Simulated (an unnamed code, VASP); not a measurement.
This is a calculation of Ir for VASP 6.6.1.

The input POSCAR:

```
Ir
1.0
    0.0000000000      1.9156000000      1.9156000000
    1.9156000000      0.0000000000      1.9156000000
    1.9156000000      1.9156000000      0.0000000000
Ir
1
Direct
    0.0000000000      0.0000000000      0.0000000000
```

The input INCAR.step1:

```
ALGO = Normal
EDIFF = 1E-5
ENCUT = 600
GGA = PE
ISMEAR = -1
LASPH = T
LCHARG = F
LREAL = F
LWAVE = T
NBANDS = 10
NELM = 60
PREC = Accurate
SIGMA = 0.05
```

Contents of INCAR.step2:

```
AEXX = 0.25
ALGO = Normal
EDIFF = 1E-7
EDIFFG = -0.01
ENCUT = 600
GGA = PE
IBRION = 2
ISIF = 3
ISMEAR = -1
ISTART = 1
LASPH = T
LCHARG = F
LHFCALC = T
LREAL = F
LWAVE = F
NELM = 60
NSW = 60
PREC = Accurate
PRECFOCK = Normal
SIGMA = 0.05
```

File KPOINTS:

```
k-points
0
Gamma
  6 6 6
```

Potentials or basis: VASP PAW PBE potentials, release 64 (Ir).

Command:

```console
$ cat potpaw_PBE.64/Ir/POTCAR > POTCAR
$ cp INCAR.step1 INCAR
$ mpirun -np 1 vasp_std > vasp.out
$ cp INCAR.step2 INCAR
$ mpirun -np 1 vasp_std > vasp.out
```

**Question.** Translate it to the unnamed code. Potentials there: unnamed-code PAW.

**Answer.** As run (the cutoff follows the program's own potentials):

input.yaml

```yaml
crystal:
  lattice:
    - [0.0, 1.9156, 1.9156]
    - [1.9156, 0.0, 1.9156]
    - [1.9156, 1.9156, 0.0]
  atoms:
    - { symbol: Ir, position: [0.0, 0.0, 0.0] }
hamiltonian:
  xc: pbe0
  pseudopotentials: { kind: paw }
kpoints:
  mp_grid: { grid: [6, 6, 6] }
scf:
  occupations: { method: fermi_dirac, width: 0.05 }
output:
  forces: true
  stress: true
relax:
  f_tol: 0.01
  max_steps: 40
  cell: { stress_tol: 0.05 }
```

Potentials or basis: unnamed-code PAW.

The run is started by

```sh
$ dft run input.yaml --threads 2 --pin off --max-ram 5632MiB --backend cpu --events-out ev --progress --plain --runs-dir out
```

Both were run:

|  | VASP | unnamed code | unnamed code less VASP |
| --- | --- | --- | --- |
| gap on the k mesh at the Fermi level, each at its own relaxed structure (eV) | none | none | - |
| relaxed volume (Å³/atom) | 14.08 | 14.00 | -0.081 |
| relaxed length of the cell vector where the two differ most in proportion (Å) | 2.711 | 2.706 | -0.0052 |

A gap of «none» marks a metal or a gap that the smearing closes. VASP's potentials hold 9 valence electrons a cell and the unnamed code's 17, so a difference there can come from the potentials and not from the codes.

The k mesh is coarse, so the values compare programs but aren't converged. Neither program's run includes spin-orbit coupling. Noted on the unnamed code's run: the plane-wave basis is chosen anew once the cell has moved, so the energies of steps on either side of that aren't comparable.

Time and hardware:

- unnamed code: 17 s of wall time on 2 threads of an Arm Neoverse V1, started by `dft run input.yaml --threads 2 --pin off --max-ram 5632MiB --backend cpu --events-out ev --progress --plain --runs-dir out`.

Each time is that of a single run on a shared host, so it is rough. The unnamed code's time covers its whole relaxation, of 4 steps. The unnamed code was a development build. These times show the scale of the cost.
